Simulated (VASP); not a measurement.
# Mo (C2/m) in VASP: further runs, part 2 of 3

VASP 6.6.1. The steps go on from the part before.

### 3 Single point, PBE (the part above a cut slid along it)

INCAR reads:

```
PREC = Accurate
ENCUT = 520
EDIFF = 1E-7
ISMEAR = 0
SIGMA = 0.15
LREAL = False
LASPH = True
NELM = 60
ALGO = Fast
ISIF = 2
LWAVE = False
LCHARG = False
GGA = PE
NBANDS = 36
```

KPOINTS reads:

```
Automatic mesh
0
Gamma
  17 17 5
```

POSCAR reads:

```
Mo
1.0
   -1.5802339368      1.5802339368     -1.5802339368
   -1.5802339368     -1.5802339368      1.5802339368
    0.0000000000      8.0815318196      5.9745532372
Mo
4
Direct
   -0.2623214433      0.2623214433      0.7869643299
    0.4625255081      0.5374744919      0.1124234757
   -0.1124234757      0.1124234757      0.3372704271
    0.3126275405      0.6873724595      0.5621173785
```

Potentials or basis: VASP PAW PBE potentials, release 64 (Mo_sv).

Run with:

```sh
cat potpaw_PBE.64/Mo_sv/POTCAR > POTCAR
mpirun -np 1 vasp_std > vasp.out
```

OUTCAR:

```text
PREC = Accurate
   ENCUT = 520
   EDIFF = 1E-7
   ISMEAR = 0
   LREAL = False
   LASPH = True
   NELM = 60
   ISIF = 2
   GGA = PE

 ion  position               nearest neighbor table
   1  0.738  0.262  0.787-   4 2.74   4 2.74   4 3.16   4 3.16   2 3.32
   2  0.463  0.537  0.112-   3 2.74   3 2.74   3 3.16   3 3.16   1 3.32
   3  0.888  0.112  0.337-   4 2.74   4 2.74   2 2.74   2 2.74   4 3.16   4 3.16   2 3.16   2 3.16

   4  0.313  0.687  0.562-   3 2.74   3 2.74   1 2.74   1 2.74   3 3.16   3 3.16   1 3.16   1 3.16

  LATTYP: Found a base centered monoclinic cell.
 ALAT       =     4.4695765303
 B/A-ratio  =     0.7071067812
 C/A-ratio  =     2.2485790535
 COS(beta)  =    -0.1482417675

  Lattice vectors:

 A1 = (  -1.5802339368,  -1.5802339368,   1.5802339368)
 A2 = (   1.5802339368,  -1.5802339368,   1.5802339368)
 A3 = (   0.0000000000,   8.0815318196,   5.9745532372)

Analysis of symmetry for initial positions (statically):
=====================================================================
 Subroutine PRICEL returns:
 Original cell was already a primitive cell.

 Routine SETGRP: Setting up the symmetry group for a
 base centered monoclinic supercell.

 Subroutine GETGRP returns: Found  4 space group operations
 (whereof  2 operations were pure point group operations)
 out of a pool of  4 trial point group operations.

The static configuration has the point symmetry C_1h.
 The point group associated with its full space group is C_2h.

Analysis of symmetry for dynamics (positions and initial velocities):
=====================================================================
 Subroutine PRICEL returns:
 Original cell was already a primitive cell.

 Routine SETGRP: Setting up the symmetry group for a
 base centered monoclinic supercell.

 Subroutine GETGRP returns: Found  4 space group operations
 (whereof  2 operations were pure point group operations)
 out of a pool of  4 trial point group operations.

The dynamic configuration has the point symmetry C_1h.
 The point group associated with its full space group is C_2h.

 Subroutine INISYM returns: Found  4 space group operations
 (whereof  2 operations are pure point group operations),
 and found     1 'primitive' translations

----------------------------------------------------------------------------------------

                                     Primitive cell

  volume of cell :      70.2000

  direct lattice vectors                    reciprocal lattice vectors
    -1.580233937  1.580233937 -1.580233937    -0.316408848  0.134489903 -0.181918946
    -1.580233937 -1.580233937  1.580233937    -0.316408848 -0.134489903  0.181918946
     0.000000000  8.081531820  5.974553237     0.000000000  0.071143565  0.071143565

  length of vectors
     2.737045466  2.737045466 10.050196164     0.388968631  0.388968631  0.100612194

  position of ions in fractional coordinates (direct lattice)
     0.737678557  0.262321443  0.786964330
     0.462525508  0.537474492  0.112423476
     0.887576524  0.112423476  0.337270427
     0.312627541  0.687372459  0.562117378

  ion indices of the primitive-cell ions
[... 26 lines left out ...]

 Subroutine IBZKPT returns following result:
 ===========================================

 Found    387 irreducible k-points:

 Following reciprocal coordinates:
            Coordinates               Weight
  0.000000  0.000000  0.000000      1.000000
  0.058824  0.000000  0.000000      4.000000
  0.117647  0.000000  0.000000      4.000000
  0.176471 -0.000000  0.000000      4.000000
  0.235294  0.000000  0.000000      4.000000
  0.294118  0.000000 -0.000000      4.000000
[... 16 lines left out ...]
 -0.176471  0.058824  0.000000      4.000000
 -0.117647  0.058824  0.000000      4.000000
 [... further k-points ...]
   k-points           NKPTS =    387   k-points in BZ     NKDIM =    387   number of bands    NBANDS=     36
   number of dos      NEDOS =    301   number of ions     NIONS =      4
   total plane-waves  NPLWV =  32000
   dimension x,y,z NGX =    20 NGY =   20 NGZ =   80
   dimension x,y,z NGXF=    40 NGYF=   40 NGZF=  160
   ions per type =               4
   NGX,Y,Z   is equivalent  to a cutoff of  12.15, 12.15, 13.23 a.u.
   NGXF,Y,Z  is equivalent  to a cutoff of  24.30, 24.30, 26.47 a.u.
 SYSTEM =  unknown system
   PREC   = accura    normal or accurate (medium, high low for compatibility)
   ISTART =      0    job   : 0-new  1-cont  2-samecut
   ICHARG =      2    charge: 1-file 2-atom 10-const
   ISPIN  =      1    spin polarized calculation?
   LNONCOLLINEAR =      F non collinear calculations
   LSORBIT =      F    spin-orbit coupling
   LASPH  =      T    aspherical Exc in radial PAW
   ENCUT  =  520.0 eV  38.22 Ry    6.18 a.u.   5.09  5.09 18.69*2*pi/ulx,y,z
   NELM   =     60;   NELMIN=  2; NELMDL= -5     # of ELM steps
   EDIFF  = 0.1E-06   stopping-criterion for ELM
   LREAL  =      F    real-space projection
   EDIFFG = 0.1E-05   stopping-criterion for IOM
   NSW    =      0    number of steps for IOM
   IBRION =     -1    ionic relax: 0-MD 1-quasi-New 2-CG
   NFREE  =      0    steps in history (QN), initial steepest desc. (CG)
   ISIF   =      2    stress and relaxation
   ISYM   =      2    0-nonsym 1-usesym 2-fastsym
   POTIM  = 0.5000    time-step for ionic-motion
   TEBEG  =    0.0;   TEEND  =   0.0 temperature during run
   PSTRESS=    0.0 pullay stress
   NELECT =      56.0000    total number of electrons
   NUPDOWN=      -1.0000    fix difference up-down
   EMIN   =  10.00;   EMAX   =-10.00  energy-range for DOS
   EFERMI =   0.00;   METHOD = LEGACY
   ISMEAR =     0;   SIGMA  =   0.15  broadening in eV -4-tet -1-fermi 0-gaus
   EFERMI_NEDOS =   21; number of points for ismear=-14 and -15
   IALGO  =     68    algorithm
   IMIX   =      4    mixing-type and parameters
     AMIX     =   0.40;   BMIX     =  1.00
     AMIX_MAG =   1.60;   BMIX_MAG =  1.00
  volume/ion in A,a.u.               =      17.55       118.43
  Fermi-wavevector in a.u.,A,eV,Ry     =   1.518303  2.869177 31.364750  2.305244
  Thomas-Fermi vector in A             =   2.627442
   LORBIT       =      0    0 simple, 1 ext, 2 COOP (PROOUT), +10 PAW based schemes
   GGA     = PE    functional components
   LHFCALC =     F    Hartree Fock is set to
   AEXX    =    0.0000 exact exchange contribution
   IVDW    =     0    specifies the selected vdW correction
   LEPSILON=     F    determine dielectric tensor
   LRPA    =     F    only Hartree local field effects (RPA)
 non-spin polarized calculation
 RMM-DIIS sequential band-by-band and
 Gauss-broadening in eV      SIGMA  =   0.15
  energy-cutoff  :      520.00
  volume of cell :       70.20
 maximum number of plane-waves:      1920
   NGX = 11   NGY = 11   NGZ = 37

 number of electron      56.0000010 magnetization

 Free energy of the ion-electron system (eV)
  ---------------------------------------------------
  ext. energy  EPLUGINS =         0.00000000
  ---------------------------------------------------
  free energy    TOTEN  =       -42.28046311 eV

  energy without entropy =      -42.24558320  energy(sigma->0) =      -42.26302316

 E-fermi :  10.7586     XC(G=0): -12.6416

 val. band max:       10.7582105490   @ k =   0.4706   0.4706   0.0000
 cond. band min:      10.7593064465   @ k =  -0.2353   0.2353   0.0000
 fundamental gap:      0.0010958975
 Fermi energy:        10.7585590630

 k-point     1 :       0.0000    0.0000    0.0000
  band No.  band energies     occupation
      1     -50.4934      2.00000
      2     -50.3854      2.00000
      3     -50.2662      2.00000
      4     -50.2413      2.00000
      5     -25.0120      2.00000
      6     -24.6048      2.00000
[... 925 lines left out ...]
     35      12.5132      0.00000
     36      13.0378      0.00000

 [... further k-points ...]

------------------------ aborting loop because EDIFF is reached ----------------------------------------

  FORCE on cell =-STRESS in cart. coord.  units (eV):
  Direction    XX          YY          ZZ          XY          YZ          ZX
  --------------------------------------------------------------------------------------
  -------------------------------------------------------------------------------------
  Total       -3.7053666     -5.0593494     -3.2938349      0.0000000     -0.9215584      0.0000000
  in kB      -84.5677215   -115.4697213    -75.1753172      0.0000000    -21.0327619      0.0000000
  external PRESSURE =     -91.7375867 kB  Pullay stress =       0.0000000 kB

 VOLUME and BASIS-vectors are now :
 -----------------------------------------------------------------------------
  energy-cutoff  :      520.00
  volume of cell :       70.20
      direct lattice vectors                 reciprocal lattice vectors
    -1.580233937  1.580233937 -1.580233937    -0.316408848  0.134489903 -0.181918946
    -1.580233937 -1.580233937  1.580233937    -0.316408848 -0.134489903  0.181918946
     0.000000000  8.081531820  5.974553237     0.000000000  0.071143565  0.071143565

 POSITION                                       TOTAL-FORCE (eV/Angst)
 -----------------------------------------------------------------------------------
     -1.58023      7.11105      3.95058         0.000000      0.638473      0.434467
     -1.58023      0.79012      0.79012         0.000000     -0.638473     -0.434467
     -1.58023      3.95058      0.79012         0.000000     -0.231401     -0.164742
     -1.58023      3.95058      3.95058         0.000000      0.231401      0.164742
 -----------------------------------------------------------------------------------
    total drift:                               -0.000000      0.000021      0.000022

  FREE ENERGIE OF THE ION-ELECTRON SYSTEM (eV)
  ---------------------------------------------------
  free  energy   TOTEN  =       -42.2804631118 eV

  energy  without entropy=      -42.2455832026  energy(sigma->0) =      -42.26302316
```

OSZICAR:

```text
N       E                     dE             d eps       ncg     rms          rms(c)
DAV:   1     0.688775250937E+03    0.68878E+03   -0.35646E+04 28192   0.162E+03
DAV:   2    -0.215564096253E+02   -0.71033E+03   -0.69605E+03 30320   0.516E+02
DAV:   3    -0.447094745634E+02   -0.23153E+02   -0.22430E+02 36404   0.874E+01
[... 11 lines left out ...]
RMM:  15    -0.422804607846E+02   -0.14010E-05   -0.41112E-05 38753   0.196E-02    0.235E-03
RMM:  16    -0.422804625270E+02   -0.17424E-05   -0.13532E-05 37222   0.937E-03    0.161E-03
RMM:  17    -0.422804629821E+02   -0.45509E-06   -0.39520E-06 28697   0.461E-03    0.642E-04
RMM:  18    -0.422804630246E+02   -0.42542E-07   -0.13874E-06 24335   0.223E-03    0.211E-04
RMM:  19    -0.422804631118E+02   -0.87159E-07   -0.53963E-07 21887   0.101E-03
   1 F= -.42280463E+02 E0= -.42263023E+02  d E =-.348799E-01
```

Run time: 15 min. Hardware: 1 thread of Intel Xeon Platinum 8488C (Sapphire Rapids), shared host; peak memory 0.7 GiB.

What came out:

| Quantity | Value |
| --- | --- |
| Free energy | -42.2805 eV |
| Pressure | -9.2 GPa |
| Largest force | 0.772 eV/Å |
| Band gap on the k mesh | zero (bands 28 and 29 overlap by 2.40 eV) |

Forces on the atoms (eV/Å):
```
Mo   0.000  0.638  0.434
Mo   0.000 -0.638 -0.434
Mo   0.000 -0.231 -0.165
Mo   0.000  0.231  0.165
```

Caveat: the cell differs from its parent crystal (the part above a cut slid along it); the cell stands under tension.

### 4 Single point, PBE (the part above a cut slid along it)

INCAR: that of step 3 with these lines changed.

```diff
@@ -7,3 +7,3 @@
 LASPH = True
-NELM = 60
+NELM = 80
 ALGO = Fast
```

KPOINTS reads:

```
regular mesh
0
Gamma
  17 17 5
```

POSCAR reads:

```
Mo
1.0
   -1.5802339368      1.5802339368     -1.5802339368
   -1.5802339368     -1.5802339368      1.5802339368
    0.0000000000      7.5547871740      6.5012978828
Mo
4
Direct
   -0.1311607216      0.1311607216      0.7869643299
    0.4812627541      0.5187372459      0.1124234757
   -0.0562117378      0.0562117378      0.3372704271
    0.4063137703      0.5936862297      0.5621173785
```

Run with:

```sh
cat potpaw_PBE.64/Mo_sv/POTCAR > POTCAR
mpirun -np 1 vasp_std > vasp.out
```

Wall time 20 min (1 thread of Intel Xeon Platinum 8488C (Sapphire Rapids), shared host); peak memory 0.7 GiB.

The run converged. Its results:

| Item | Value |
| --- | --- |
| Free energy | -42.4098 eV |
| Pressure | -9.5 GPa |
| Largest force | 0.938 eV/Å |
| Band gap on the k mesh | zero (bands 28 and 29 overlap by 2.35 eV) |

Forces on the atoms (eV/Å):
```
Mo   0.000  0.722  0.599
Mo   0.000 -0.722 -0.599
Mo   0.000 -0.256 -0.188
Mo   0.000  0.256  0.188
```

Stress tensor (GPa, compression positive):
```
 -7.96   0.00   0.00
  0.00 -11.90  -2.87
  0.00  -2.87  -8.76
```

Levels at points of the mesh, in eV from the Fermi level:
```
           k point  band 26  band 27  band 28  band 29  band 30  band 31
(0.00, 0.00, 0.00)    -1.36    -1.25    -0.89     0.52     0.86     1.14
```

Caveat: the cell differs from its parent crystal (the part above a cut slid along it); the cell stands under tension.

(Continued in part 3 of 3.)
